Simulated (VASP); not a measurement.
# In3SbAs2 (P3m1) in VASP: settings compared, part 2 of 3

VASP 6.6.1. Earlier steps stand in the parts before.

## Step 3: Single point, r2SCAN

POSCAR

```
In3SbAs2
1.0
    4.4278068155      0.0000000000      0.0000000000
   -2.2139034078      3.8345931853      0.0000000000
    0.0000000000      0.0000000000     10.8567377940
As Sb In
2 1 3
Direct
    0.0000000000      0.0000000000      0.0070224502
    0.3333333333      0.6666666667      0.3273449660
    0.6666666667      0.3333333333      0.6648219420
    0.3333333333      0.6666666667      0.0830474251
    0.6666666667      0.3333333333      0.4037784456
    0.0000000000      0.0000000000      0.7639847711
```

INCAR.step1

```
PREC     = Accurate       # precision mode
ENCUT    = 520            # plane-wave cutoff, eV
ISMEAR   = -1             # smearing method
SIGMA    = 0.02           # smearing width, eV
LREAL    = F              # projectors in reciprocal space
LASPH    = T              # aspherical terms in the spheres
NELM     = 80             # most SCF steps
NBANDS   = 36             # bands
GGA      = PE             # functional
ALGO     = Normal         # electronic algorithm
EDIFF    = 1E-4           # SCF threshold, eV
LWAVE    = T              # write WAVECAR
LCHARG   = F              # write CHGCAR
```

INCAR.step2

```
PREC     = Accurate       # precision mode
ENCUT    = 520            # plane-wave cutoff, eV
EDIFF    = 1E-6           # SCF threshold, eV
ISMEAR   = -1             # smearing method
SIGMA    = 0.02           # smearing width, eV
LREAL    = F              # projectors in reciprocal space
LASPH    = T              # aspherical terms in the spheres
NELM     = 80             # most SCF steps
ALGO     = Normal         # electronic algorithm
ISIF     = 2              # what is computed and relaxed
LWAVE    = F              # write WAVECAR
LCHARG   = F              # write CHGCAR
METAGGA  = R2SCAN         # meta-GGA
LMIXTAU  = T            
NBANDS   = 36             # bands
ISTART   = 1
```

KPOINTS

```
regular mesh
0
Gamma
  6 6 2
```

Potentials or basis: VASP PAW PBE potentials, release 64 (As, Sb, In_d).

The run is started by

```console
> cat potpaw_PBE.64/As/POTCAR potpaw_PBE.64/Sb/POTCAR potpaw_PBE.64/In_d/POTCAR > POTCAR
> cp INCAR.step1 INCAR
> mpirun -np 1 vasp_std > vasp.out
> cp INCAR.step2 INCAR
> mpirun -np 1 vasp_std > vasp.out
```

OUTCAR:

```text
PREC = Accurate
   ENCUT = 520
   EDIFF = 1E-6
   ISMEAR = -1
   LREAL = F
   LASPH = T
   NELM = 80
   ISIF = 2
   METAGGA = R2SCAN
   ISTART = 1

 ion  position               nearest neighbor table
   1  0.000  0.000  0.007-   6 2.64   4 2.69   4 2.69   4 2.69
   2  0.333  0.667  0.327-   4 2.65   5 2.69   5 2.69   5 2.69
   3  0.667  0.333  0.665-   6 2.77   6 2.77   6 2.77   5 2.83
   4  0.333  0.667  0.083-   2 2.65   1 2.69   1 2.69   1 2.69
   5  0.667  0.333  0.404-   2 2.69   2 2.69   2 2.69   3 2.83
   6  0.000  0.000  0.764-   1 2.64   3 2.77   3 2.77   3 2.77

  LATTYP: Found a hexagonal cell.
 ALAT       =     4.4278068155
 C/A-ratio  =     2.4519447768

  Lattice vectors:

 A1 = (   4.4278068155,   0.0000000000,   0.0000000000)
 A2 = (  -2.2139034078,   3.8345931853,   0.0000000000)
 A3 = (   0.0000000000,   0.0000000000,  10.8567377940)

Analysis of symmetry for initial positions (statically):
=====================================================================
 Subroutine PRICEL returns:
 Original cell was already a primitive cell.

 Routine SETGRP: Setting up the symmetry group for a
 hexagonal supercell.

 Subroutine GETGRP returns: Found  6 space group operations
 (whereof  6 operations were pure point group operations)
 out of a pool of 24 trial point group operations.

The static configuration has the point symmetry C_3v.

Analysis of symmetry for dynamics (positions and initial velocities):
=====================================================================
 Subroutine PRICEL returns:
 Original cell was already a primitive cell.

 Routine SETGRP: Setting up the symmetry group for a
 hexagonal supercell.

 Subroutine GETGRP returns: Found  6 space group operations
 (whereof  6 operations were pure point group operations)
 out of a pool of 24 trial point group operations.

The dynamic configuration has the point symmetry C_3v.

[... 114 lines left out ...]
     AMIX     =   0.40;   BMIX     =  1.00
     AMIX_MAG =   1.60;   BMIX_MAG =  1.00
  volume/ion in A,a.u.               =      30.72       207.33
  Fermi-wavevector in a.u.,A,eV,Ry     =   1.087269  2.054640 16.084178  1.182154
  Thomas-Fermi vector in A             =   2.223424
   LORBIT       =      0    0 simple, 1 ext, 2 COOP (PROOUT), +10 PAW based schemes
   METAGGA = R2SCAN    functional components
   LHFCALC =     F    Hartree Fock is set to
   AEXX    =    0.0000 exact exchange contribution
   IVDW    =     0    specifies the selected vdW correction
   LEPSILON=     F    determine dielectric tensor
   LRPA    =     F    only Hartree local field effects (RPA)
 non-spin polarized calculation
  energy-cutoff  :      520.00
  volume of cell :      184.33
 maximum number of plane-waves:      5008
 NGX is ok and might be reduce to    36
   NGX = 17   NGY = 17   NGZ = 41

 number of electron      54.0000015 magnetization

 Free energy of the ion-electron system (eV)
  ---------------------------------------------------
  ext. energy  EPLUGINS =         0.00000000
  ---------------------------------------------------
  free energy    TOTEN  =      -124.71710793 eV

  energy without entropy =     -124.71629447  energy(sigma->0) =     -124.71670120

 E-fermi :   4.4755     XC(G=0):  -9.3595

 val. band max:        4.4750305537   @ k =   0.0000   0.0000   0.0000
 cond. band min:       4.9485068696   @ k =   0.0000   0.0000   0.5000
 fundamental gap:      0.4734763159
 Fermi energy:         4.4755464263

 k-point     1 :       0.0000    0.0000    0.0000
  band No.  band energies     occupation
      1     -10.8497      2.00000
      2     -10.7915      2.00000
      3     -10.7593      2.00000
      4     -10.7593      2.00000
      5     -10.7325      2.00000
      6     -10.7325      2.00000
[... 535 lines left out ...]
     35       9.5221      0.00000
     36      10.4984      0.00000

------------------------ aborting loop because EDIFF is reached ----------------------------------------

  FORCE on cell =-STRESS in cart. coord.  units (eV):
  Direction    XX          YY          ZZ          XY          YZ          ZX
  --------------------------------------------------------------------------------------
  -------------------------------------------------------------------------------------
  Total       -0.0073592     -0.0073592     -0.0043648      0.0000000      0.0000000     -0.0000000
  in kB       -0.0639637     -0.0639637     -0.0379370      0.0000000      0.0000000     -0.0000000
  external PRESSURE =      -0.0552881 kB  Pullay stress =       0.0000000 kB

 VOLUME and BASIS-vectors are now :
 -----------------------------------------------------------------------------
  energy-cutoff  :      520.00
  volume of cell :      184.33
      direct lattice vectors                 reciprocal lattice vectors
     4.427806816  0.000000000  0.000000000     0.225845445  0.130391928  0.000000000
    -2.213903408  3.834593185  0.000000000     0.000000000  0.260783857  0.000000000
     0.000000000  0.000000000 10.856737794     0.000000000  0.000000000  0.092108700

 POSITION                                       TOTAL-FORCE (eV/Angst)
 -----------------------------------------------------------------------------------
      0.00000      0.00000      0.07624        -0.000000      0.000000     -0.001656
     -0.00000      2.55640      3.55390        -0.000000      0.000000     -0.002035
      2.21390      1.27820      7.21780        -0.000000     -0.000000      0.001974
     -0.00000      2.55640      0.90162        -0.000000     -0.000000      0.001865
      2.21390      1.27820      4.38372         0.000000      0.000000     -0.001526
      0.00000      0.00000      8.29438         0.000000      0.000000      0.001379
 -----------------------------------------------------------------------------------
    total drift:                                0.000005     -0.000003     -0.000367

  FREE ENERGIE OF THE ION-ELECTRON SYSTEM (eV)
  ---------------------------------------------------
  free  energy   TOTEN  =      -124.7171079260 eV

  energy  without entropy=     -124.7162944685  energy(sigma->0) =     -124.71670120
```

OUTCAR.step1:

```text
PREC = Accurate
   ENCUT = 520
   ISMEAR = -1
   LREAL = F
   LASPH = T
[... 769 lines left out ...]
      2.21390      1.27820      7.21780        -0.000000      0.000000     -0.035702
     -0.00000      2.55640      0.90162         0.000000      0.000000     -0.021817
      2.21390      1.27820      4.38372        -0.000000      0.000000      0.016552
      0.00000      0.00000      8.29438         0.000000     -0.000000     -0.002996
 -----------------------------------------------------------------------------------
    total drift:                                0.000000     -0.000000      0.000304

  FREE ENERGIE OF THE ION-ELECTRON SYSTEM (eV)
  ---------------------------------------------------
  free  energy   TOTEN  =       -22.2035209258 eV

  energy  without entropy=      -22.2027096444  energy(sigma->0) =      -22.20311529
```

OSZICAR.step1:

```text
N       E                     dE             d eps       ncg     rms          rms(c)
DAV:   1     0.482103584662E+03    0.48210E+03   -0.24298E+04  1008   0.163E+03
DAV:   2     0.332939871012E+02   -0.44881E+03   -0.43782E+03  1008   0.404E+02
DAV:   3    -0.200193954861E+02   -0.53313E+02   -0.52227E+02  1204   0.157E+02
DAV:   4    -0.227335990390E+02   -0.27142E+01   -0.27023E+01  1212   0.364E+01
DAV:   5    -0.228421982399E+02   -0.10860E+00   -0.10857E+00  1452   0.716E+00    0.759E+00
DAV:   6    -0.222442611147E+02    0.59794E+00   -0.10341E+00  1332   0.116E+01    0.417E+00
DAV:   7    -0.222045616253E+02    0.39699E-01   -0.62114E-01  1552   0.481E+00    0.102E+00
DAV:   8    -0.222008246507E+02    0.37370E-02   -0.77505E-02  1444   0.275E+00    0.526E-01
DAV:   9    -0.222023200760E+02   -0.14954E-02   -0.92712E-03  1308   0.654E-01    0.313E-01
DAV:  10    -0.222031757402E+02   -0.85566E-03   -0.16085E-03  1208   0.243E-01    0.127E-01
DAV:  11    -0.222034989960E+02   -0.32326E-03   -0.43856E-04  1092   0.122E-01    0.273E-02
DAV:  12    -0.222035209258E+02   -0.21930E-04   -0.46276E-05   840   0.634E-02
   1 F= -.22203521E+02 E0= -.22203115E+02  d E =-.811281E-03
```

Wall time 8.3 min (1 thread of Intel Xeon Platinum 8259CL at 2.50GHz (Skylake/Cascade Lake), shared host); peak memory 0.41 GiB.

What came out:

* Free energy: -124.7171 eV
* Pressure: 0.0 GPa
* Band gap on the k mesh: zero (filled and empty bands touch)

Forces in eV/Å, atoms in the order of the input:
```
As   0.000  0.000 -0.002
As   0.000  0.000 -0.002
Sb   0.000  0.000  0.002
In   0.000  0.000  0.002
In   0.000  0.000 -0.002
In   0.000  0.000  0.001
```

Levels at points of the mesh, in eV from the Fermi level:
```csv
k point,band 25,band 26,band 27,band 28,band 29,band 30
"(0.00, 0.00, 0.00)",-0.52,-0.33,0.00,0.00,0.51,1.69
"(0.50, 0.00, 0.00)",-2.38,-1.87,-1.35,1.41,1.73,1.82
"(0.00, 0.00, 0.50)",-0.89,-0.10,-0.10,0.47,0.67,1.94
"(0.50, 0.00, 0.50)",-2.15,-1.27,-1.14,0.73,1.64,2.08
```

Caveat: semilocal functionals underestimate gaps, so a narrow gap can read as zero; the PAW data sets were made with another functional, which shifts forces and pressure a little; spin-orbit coupling is left out, which moves the levels of the heavy elements.

(Continued in part 3 of 3.)
